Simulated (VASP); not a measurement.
Input of a VASP 6.6.1 run:

File INCAR:

```
SYSTEM = TaN
  PREC = Accurate
  ENCUT = 520
  EDIFF = 1E-7
  ISMEAR = 0
  SIGMA = 0.05
  LREAL = Auto
  LASPH = .True.
  NELM = 60
  ALGO = Normal
  ISIF = 2
  LWAVE = .False.
  LCHARG = .False.
  LDIPOL = .True.
  IDIPOL = 3
  DIPOL = 0.5 0.5 0.501
  GGA = PE
  NBANDS = 87
```

Contents of KPOINTS:

```
Automatic mesh
0
Gamma
  9 5 1
  0 0 0
```

POSCAR

```
TaN
1.0
    2.9110000000      0.0000000000      0.0000000000
    0.0000000000      5.1960008700      0.0000000000
    0.0000000000      0.0000000000     29.9996500024
Ta N
9 9
Direct
    0.0000000000      0.5000000000      0.3000035000
    0.5000000000      0.0000000000      0.3500026300
    0.5000000000      0.5000000000      0.4000017500
    0.0000000000      0.0000000000      0.4500008800
    0.5000000000      0.5001678377      0.5004150332
    0.5000000000      0.0006919514      0.5507413892
    0.0000000000      0.4969108745      0.6022604063
    0.5000000000      0.0020896089      0.6512633781
    0.5000000000      0.5233673240      0.6966284236
    0.0000000000      0.8928500000      0.3000035000
    0.0000000000      0.3035750000      0.3589299700
    0.0000000000      0.8035750000      0.3910744100
    0.0000000000      0.3928500000      0.4500008800
    0.0000000000      0.8049993167      0.5093881089
    0.0000000000      0.3054783183      0.5424026287
    0.0000000000      0.8909369622      0.6010762133
    0.0000000000      0.2987438324      0.6633184051
    0.0000000000      0.8052727827      0.6927905515
```

Potentials or basis: VASP PAW PBE potentials, release 64 (Ta_pv, N).

The run is started by

```bash
$ cat potpaw_PBE.64/Ta_pv/POTCAR potpaw_PBE.64/N/POTCAR > POTCAR
$ mpirun -np 1 vasp_std > vasp.out
```

Task: Predict the largest force.

Result: 2.387 eV/Å.

Task: Estimate the band gap on the k mesh.

Result: Zero (bands 72 and 73 overlap by 0.77 eV).

Forces in eV/Å, atoms in the order of the input:
```
Ta   0.000  1.930  0.178
Ta   0.000 -1.184 -2.073
Ta   0.000  0.261  0.141
Ta   0.000 -0.166  0.108
Ta   0.000  0.012  0.007
Ta   0.000  0.005  0.000
Ta   0.000  0.002  0.006
Ta   0.000 -0.004  0.034
Ta   0.000 -0.011  0.040
N    0.000 -1.325  1.188
N    0.000  0.545 -0.399
N    0.000 -0.113  0.528
N    0.000  0.051  0.241
N    0.000 -0.008  0.000
N    0.000 -0.008 -0.005
N    0.000 -0.011 -0.003
N    0.000 -0.001  0.011
N    0.000  0.026 -0.002
```

Caveat: spin-orbit coupling is left out, which moves the levels of the heavy elements.

Timing: the PBE single point behind this (18 atoms in its input) took 20 min on one MPI rank of Intel Xeon 6975P-C (Granite Rapids). The host was shared, so the time is rough.
